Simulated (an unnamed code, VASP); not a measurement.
## One calculation of Te, two programs

```
CELL_PARAMETERS angstrom
5.36936 0.00000 0.00000
-2.68468 4.65000 0.00000
0.00000 0.00000 6.41428
ATOMIC_POSITIONS crystal
Te 0.66667 0.33333 0.73906
Te 0.66667 0.33333 0.26094
Te 0.00000 0.00000 0.00000
Te 0.00000 0.00000 0.50000
Te 0.33333 0.66667 0.00000
```

Alike in both runs: functional PBE; k mesh 12 × 12 × 6; occupations gaussian, width 0.1 eV; no spin polarisation.

The unnamed code relaxed the structure, and its values are those at the end. VASP's run is a single point on that final structure, the one shown.

```csv
,VASP,unnamed code
version,VASP 6.6.1,unnamed code
potentials or method,"VASP PAW PBE potentials, release 64 (Te)","scalar-relativistic, plane waves, PAW"
plane-wave cutoff (eV),520,420
valence electrons in the cell,30,80
```

```csv
,VASP,unnamed code,unnamed code less VASP
gap on the k mesh at the Fermi level (eV),none,none,-
pressure (GPa),-0.1,0.0,+0.05
```

A gap of «none» marks a metal or a gap that the smearing closes. VASP's potentials hold 30 valence electrons a cell and the unnamed code's 80, so a difference there can come from the potentials and not from the codes.

Neither program's run includes spin-orbit coupling.

Cost of the runs:

- unnamed code: 9.6 min of wall time on 1 thread of an Arm Neoverse N1, started by `dft run input.yaml --threads 1 --pin off --max-ram 2560MiB --backend cpu --events-out ev --progress --plain --runs-dir out`.

Each run was timed once on a shared host, so it is rough. The unnamed code's time covers its whole relaxation, of 6 steps. The unnamed code was a development build. These times show the scale of the cost.
